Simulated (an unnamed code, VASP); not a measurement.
**WSe2: VASP beside the unnamed code**

```
CELL_PARAMETERS angstrom
3.21418 0.00000 0.00000
-1.60709 2.78356 0.00000
0.00000 0.00000 17.75095
ATOMIC_POSITIONS crystal
W 0.00000 0.00000 0.00000
Se 0.33333 0.66667 0.09979
Se 0.33333 0.66667 0.90021
```

Alike in both runs: task single point; functional r2SCAN; k mesh 12 × 12 × 2; occupations gaussian, width 0.05 eV; no spin polarisation.

|  | VASP | unnamed code |
| --- | --- | --- |
| version | VASP 6.6.1 | unnamed code |
| potentials or method | VASP PAW PBE potentials, release 64 (W_sv, Se) | scalar-relativistic, plane waves, PAW |
| plane-wave cutoff (eV) | 520 | 500 |
| valence electrons in the cell | 26 | 46 |

```csv
,VASP,unnamed code,unnamed code less VASP
gap on the k mesh at the Fermi level (eV),1.49,1.49,+0.002
least direct gap on the mesh (eV),2.23,2.23,+0.001
rms of the force components (eV/Å),0.565,0.584,+0.0186
```

VASP's potentials were made for PBE, not for r2SCAN. Atom by atom the forces differ by 0.019 eV/Å (rms over components). With one functional, cell and mesh, what is left measures potentials, basis and numerics. VASP's potentials hold 26 valence electrons a cell and the unnamed code's 46, so a difference there can come from the potentials and not from the codes.

Spin-orbit coupling is off throughout.

Time and hardware:

- unnamed code: 46 s of wall time on 1 thread of an Intel Xeon at 2.5 GHz (Skylake/Cascade Lake), started by `dft run input.yaml --threads 1 --pin off --max-ram 2560MiB --backend cpu --events-out ev --progress --plain --runs-dir out`.

Each time is that of a single run on a shared host, so it is rough. A run may also have computed things that aren't shown. The unnamed code was a development build. These times show the scale of the cost.
